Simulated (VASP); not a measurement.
# AlN (P6_3mc) in VASP: single point with PBE

Aim: the single point of AlN with PBE.

Everything below comes from runs of VASP 6.6.1. Logs are shortened: lines on timing, memory, paths and dates and some standing lists are left out, and cuts for length are marked.

## (1) The cell of the first run

Symmetry: P6_3mc, No. 186, hexagonal system. The conventional cell has a = 3.130 Å, b = 3.130 Å, c = 5.017 Å, α = 90.00°, β = 90.00°, γ = 120.00°. Al (site symmetry 3m) has 4 N at 1.90 to 1.91 Å within 2.5 Å. N (site symmetry 3m) has 4 Al at 1.90 to 1.91 Å within 2.5 Å.

## (2) Single point, PBE

Contents of INCAR:

```
SYSTEM = AlN
ALGO = Normal
EDIFF = 1E-6
ENCUT = 600
GGA = PE
GGA_COMPAT = .False.
ISIF = 2
ISMEAR = 0
LASPH = .True.
LCHARG = .False.
LREAL = .False.
LWAVE = .False.
NBANDS = 16
NELM = 120
PREC = Accurate
SIGMA = 0.02
```

Contents of KPOINTS:

```
k-points
0
Gamma
  9 9 6
  0 0 0
```

Contents of POSCAR:

```
AlN
1.0
    3.1297638669      0.0000000000      0.0000000000
   -1.5648819335      2.7104550166      0.0000000000
    0.0000000000      0.0000000000      5.0173206851
Al N
2 2
Direct
    0.3333333333      0.6666666667     -0.0022711167
    0.6666666667      0.3333333333      0.4977288833
    0.3333333333      0.6666666667      0.3792711167
    0.6666666667      0.3333333333      0.8792711167
```

Potentials or basis: VASP PAW PBE potentials, release 64 (Al, N).

Launch:

```console
$ cat potpaw_PBE.64/Al/POTCAR potpaw_PBE.64/N/POTCAR > POTCAR
$ mpirun -np 1 vasp_std > vasp.out
```

OUTCAR:

```text
SYSTEM = AlN
   EDIFF = 1E-6
   ENCUT = 600
   GGA = PE
   ISIF = 2
   ISMEAR = 0
   LASPH = .True.
   LREAL = .False.
   NELM = 120
   PREC = Accurate

 ion  position               nearest neighbor table
   1  0.333  0.667  0.998-   4 1.90   4 1.90   4 1.90   3 1.91   2 3.09   2 3.09   2 3.09   2 3.09
                             2 3.09   2 3.09
   2  0.667  0.333  0.498-   3 1.90   3 1.90   3 1.90   4 1.91   1 3.09   1 3.09   1 3.09   1 3.09
                             1 3.09   1 3.09
   3  0.333  0.667  0.379-   2 1.90   2 1.90   2 1.90   1 1.91
   4  0.667  0.333  0.879-   1 1.90   1 1.90   1 1.90   2 1.91

  LATTYP: Found a hexagonal cell.
 ALAT       =     3.1297638669
 C/A-ratio  =     1.6030987955

  Lattice vectors:

 A1 = (   3.1297638669,   0.0000000000,   0.0000000000)
 A2 = (  -1.5648819335,   2.7104550166,   0.0000000000)
 A3 = (   0.0000000000,   0.0000000000,   5.0173206851)

Analysis of symmetry for initial positions (statically):
=====================================================================
 Subroutine PRICEL returns:
 Original cell was already a primitive cell.

 Routine SETGRP: Setting up the symmetry group for a
 hexagonal supercell.

 Subroutine GETGRP returns: Found 12 space group operations
 (whereof  6 operations were pure point group operations)
 out of a pool of 24 trial point group operations.

The static configuration has the point symmetry C_3v.
 The point group associated with its full space group is C_6v.

Analysis of symmetry for dynamics (positions and initial velocities):
=====================================================================
 Subroutine PRICEL returns:
 Original cell was already a primitive cell.

 Routine SETGRP: Setting up the symmetry group for a
 hexagonal supercell.

 Subroutine GETGRP returns: Found 12 space group operations
 (whereof  6 operations were pure point group operations)
 out of a pool of 24 trial point group operations.

The dynamic configuration has the point symmetry C_3v.
 The point group associated with its full space group is C_6v.

 Subroutine INISYM returns: Found 12 space group operations
 (whereof  6 operations are pure point group operations),
 and found     1 'primitive' translations

----------------------------------------------------------------------------------------

                                     Primitive cell

  volume of cell :      42.5624

  direct lattice vectors                    reciprocal lattice vectors
     3.129763867  0.000000000  0.000000000     0.319512923  0.184470872  0.000000000
    -1.564881933  2.710455017  0.000000000     0.000000000  0.368941744  0.000000000
     0.000000000  0.000000000  5.017320685     0.000000000  0.000000000  0.199309564

  length of vectors
     3.129763867  3.129763867  5.017320685     0.368941744  0.368941744  0.199309564

  position of ions in fractional coordinates (direct lattice)
     0.333333333  0.666666667  0.997728883
     0.666666667  0.333333333  0.497728883
     0.333333333  0.666666667  0.379271117
     0.666666667  0.333333333  0.879271117

  ion indices of the primitive-cell ions
   primitive index   ion index
                 1           1
                 2           2
                 3           3
                 4           4

----------------------------------------------------------------------------------------

 KPOINTS: k-points

Automatic generation of k-mesh.
 Grid dimensions read from file:
 generate k-points for:    9    9    6

 Generating k-lattice:

  Cartesian coordinates                     Fractional coordinates (reciprocal lattice)
     0.035501436  0.020496764  0.000000000     0.111111111  0.000000000  0.000000000
     0.000000000  0.040993527  0.000000000     0.000000000  0.111111111  0.000000000
     0.000000000  0.000000000  0.033218261     0.000000000  0.000000000  0.166666667

  Length of vectors
     0.040993527  0.040993527  0.033218261

  Shift w.r.t. Gamma in fractional coordinates (k-lattice)
     0.000000000  0.000000000  0.000000000

 Subroutine IBZKPT returns following result:
 ===========================================

 Found     48 irreducible k-points:

 Following reciprocal coordinates:
            Coordinates               Weight
  0.000000  0.000000  0.000000      1.000000
  0.111111 -0.000000  0.000000      6.000000
  0.222222 -0.000000  0.000000      6.000000
  0.333333  0.000000  0.000000      6.000000
  0.444444 -0.000000  0.000000      6.000000
  0.111111  0.111111  0.000000      6.000000
[... 16 lines left out ...]
  0.333333  0.222222  0.166667     24.000000
  0.333333  0.333333  0.166667      4.000000
 [... further k-points ...]
   k-points           NKPTS =     48   k-points in BZ     NKDIM =     48   number of bands    NBANDS=     16
   number of dos      NEDOS =    301   number of ions     NIONS =      4
   total plane-waves  NPLWV =  31360
   dimension x,y,z NGX =    28 NGY =   28 NGZ =   40
   dimension x,y,z NGXF=    56 NGYF=   56 NGZF=   80
   ions per type =               2   2
   NGX,Y,Z   is equivalent  to a cutoff of  14.87, 14.87, 13.25 a.u.
   NGXF,Y,Z  is equivalent  to a cutoff of  29.75, 29.75, 26.51 a.u.
 SYSTEM =  AlN
   PREC   = accura    normal or accurate (medium, high low for compatibility)
   ISTART =      0    job   : 0-new  1-cont  2-samecut
   ICHARG =      2    charge: 1-file 2-atom 10-const
   ISPIN  =      1    spin polarized calculation?
   LNONCOLLINEAR =      F non collinear calculations
   LSORBIT =      F    spin-orbit coupling
   LASPH  =      T    aspherical Exc in radial PAW
   ENCUT  =  600.0 eV  44.10 Ry    6.64 a.u.   6.25  6.25 10.02*2*pi/ulx,y,z
   NELM   =    120;   NELMIN=  2; NELMDL= -5     # of ELM steps
   EDIFF  = 0.1E-05   stopping-criterion for ELM
   LREAL  =      F    real-space projection
   EDIFFG = 0.1E-04   stopping-criterion for IOM
   NSW    =      0    number of steps for IOM
   IBRION =     -1    ionic relax: 0-MD 1-quasi-New 2-CG
   NFREE  =      0    steps in history (QN), initial steepest desc. (CG)
   ISIF   =      2    stress and relaxation
   ISYM   =      2    0-nonsym 1-usesym 2-fastsym
   POTIM  = 0.5000    time-step for ionic-motion
   TEBEG  =    0.0;   TEEND  =   0.0 temperature during run
   PSTRESS=    0.0 pullay stress
   NELECT =      16.0000    total number of electrons
   NUPDOWN=      -1.0000    fix difference up-down
   EMIN   =  10.00;   EMAX   =-10.00  energy-range for DOS
   EFERMI =   0.00;   METHOD = LEGACY
   ISMEAR =     0;   SIGMA  =   0.02  broadening in eV -4-tet -1-fermi 0-gaus
   EFERMI_NEDOS =   21; number of points for ismear=-14 and -15
   IALGO  =     38    algorithm
   IMIX   =      4    mixing-type and parameters
     AMIX     =   0.40;   BMIX     =  1.00
     AMIX_MAG =   1.60;   BMIX_MAG =  1.00
  volume/ion in A,a.u.               =      10.64        71.81
  Fermi-wavevector in a.u.,A,eV,Ry     =   1.181516  2.232742 18.993462  1.395980
  Thomas-Fermi vector in A             =   2.317788
   LORBIT       =      0    0 simple, 1 ext, 2 COOP (PROOUT), +10 PAW based schemes
   GGA     = PE    functional components
   LHFCALC =     F    Hartree Fock is set to
   AEXX    =    0.0000 exact exchange contribution
   IVDW    =     0    specifies the selected vdW correction
   LEPSILON=     F    determine dielectric tensor
   LRPA    =     F    only Hartree local field effects (RPA)
 non-spin polarized calculation
 Gauss-broadening in eV      SIGMA  =   0.02
  energy-cutoff  :      600.00
  volume of cell :       42.56
 maximum number of plane-waves:      1448
 NGX is ok and might be reduce to    28

 number of electron      16.0000000 magnetization

 Free energy of the ion-electron system (eV)
  ---------------------------------------------------
  ext. energy  EPLUGINS =         0.00000000
  ---------------------------------------------------
  free energy    TOTEN  =       -29.78356480 eV

  energy without entropy =      -29.78356480  energy(sigma->0) =      -29.78356480

 E-fermi :   6.1374     XC(G=0): -10.8289

 val. band max:        5.9682344683   @ k =   0.0000   0.0000   0.0000
 cond. band min:      10.0153447017   @ k =   0.0000   0.0000   0.0000
 fundamental gap:      4.0471102333
 Fermi energy:         6.1373621790

 k-point     1 :       0.0000    0.0000    0.0000
  band No.  band energies     occupation
      1      -9.1025      2.00000
      2      -7.0187      2.00000
      3       0.0605      2.00000
      4       5.1225      2.00000
      5       5.1225      2.00000
      6       5.7653      2.00000
[... 8 lines left out ...]
     15      18.9377      0.00000
     16      18.9377      0.00000

 k-point     2 :       0.1111   -0.0000    0.0000
  band No.  band energies     occupation
      1      -8.9492      2.00000
      2      -6.9329      2.00000
      3       0.2445      2.00000
      4       4.4256      2.00000
      5       4.9288      2.00000
      6       5.0849      2.00000
[... 8 lines left out ...]
     15      18.8089      0.00000
     16      18.9738      0.00000

 k-point     3 :       0.2222   -0.0000    0.0000
  band No.  band energies     occupation
      1      -8.5146      2.00000
      2      -6.7179      2.00000
      3       0.7787      2.00000
      4       2.9433      2.00000
      5       3.8388      2.00000
      6       4.5290      2.00000
[... 8 lines left out ...]
     15      17.9749      0.00000
     16      18.7833      0.00000

 k-point     4 :       0.3333    0.0000    0.0000
  band No.  band energies     occupation
      1      -7.8901      2.00000
      2      -6.5102      2.00000
      3       1.5113      2.00000
      4       1.6183      2.00000
      5       2.6762      2.00000
      6       4.1561      2.00000
[... 8 lines left out ...]
     15      17.8693      0.00000
     16      20.1886      0.00000
[... 324 lines left out ...]
 k-point    22 :       0.2222    0.2222    0.1667
  band No.  band energies     occupation
      1      -7.4940      2.00000
      2      -6.5225      2.00000
      3       1.4331      2.00000
      4       1.6720      2.00000
      5       2.9249      2.00000
      6       3.3430      2.00000
[... 8 lines left out ...]
     15      18.0302      0.00000
     16      20.7379      0.00000

 k-point    23 :       0.3333    0.2222    0.1667
  band No.  band energies     occupation
      1      -6.9906      2.00000
      2      -6.5123      2.00000
      3       1.0431      2.00000
      4       1.7014      2.00000
      5       2.5136      2.00000
      6       3.5136      2.00000
[... 8 lines left out ...]
     15      18.6021      0.00000
     16      20.5582      0.00000

 k-point    24 :       0.3333    0.3333    0.1667
  band No.  band energies     occupation
      1      -6.6601      2.00000
      2      -6.6601      2.00000
      3       1.3531      2.00000
      4       1.8356      2.00000
      5       1.8356      2.00000
      6       3.3252      2.00000
[... 8 lines left out ...]
     15      18.9205      0.00000
     16      20.8055      0.00000

 [... further k-points ...]
[... 5 lines left out ...]
  --------------------------------------------------------------------------------------
  -------------------------------------------------------------------------------------
  Total       -0.0819492     -0.0819492     -0.0693487      0.0000000      0.0000000      0.0000000
  in kB       -3.0848190     -3.0848190     -2.6104957      0.0000000      0.0000000      0.0000000
  external PRESSURE =      -2.9267112 kB  Pullay stress =       0.0000000 kB

 VOLUME and BASIS-vectors are now :
 -----------------------------------------------------------------------------
  energy-cutoff  :      600.00
  volume of cell :       42.56
      direct lattice vectors                 reciprocal lattice vectors
     3.129763867  0.000000000  0.000000000     0.319512923  0.184470872  0.000000000
    -1.564881933  2.710455017  0.000000000     0.000000000  0.368941744  0.000000000
     0.000000000  0.000000000  5.017320685     0.000000000  0.000000000  0.199309564

 POSITION                                       TOTAL-FORCE (eV/Angst)
 -----------------------------------------------------------------------------------
     -0.00000      1.80697      5.00593        -0.000000      0.000000      0.000765
      1.56488      0.90349      2.49727         0.000000      0.000000      0.000765
     -0.00000      1.80697      1.90292         0.000000     -0.000000     -0.000765
      1.56488      0.90349      4.41159        -0.000000      0.000000     -0.000765
 -----------------------------------------------------------------------------------
    total drift:                               -0.000000      0.000000      0.000446

  FREE ENERGIE OF THE ION-ELECTRON SYSTEM (eV)
  ---------------------------------------------------
  free  energy   TOTEN  =       -29.7835648047 eV

  energy  without entropy=      -29.7835648047  energy(sigma->0) =      -29.78356480
```

Wall time 18 s (1 thread of Intel Xeon 8481C, shared host); peak memory 0.19 GiB.

What came out:

| Property | Result |
| --- | --- |
| Free energy | -29.7836 eV |
| Pressure | -0.3 GPa |
| Band gap on the k mesh | 4.05 eV |
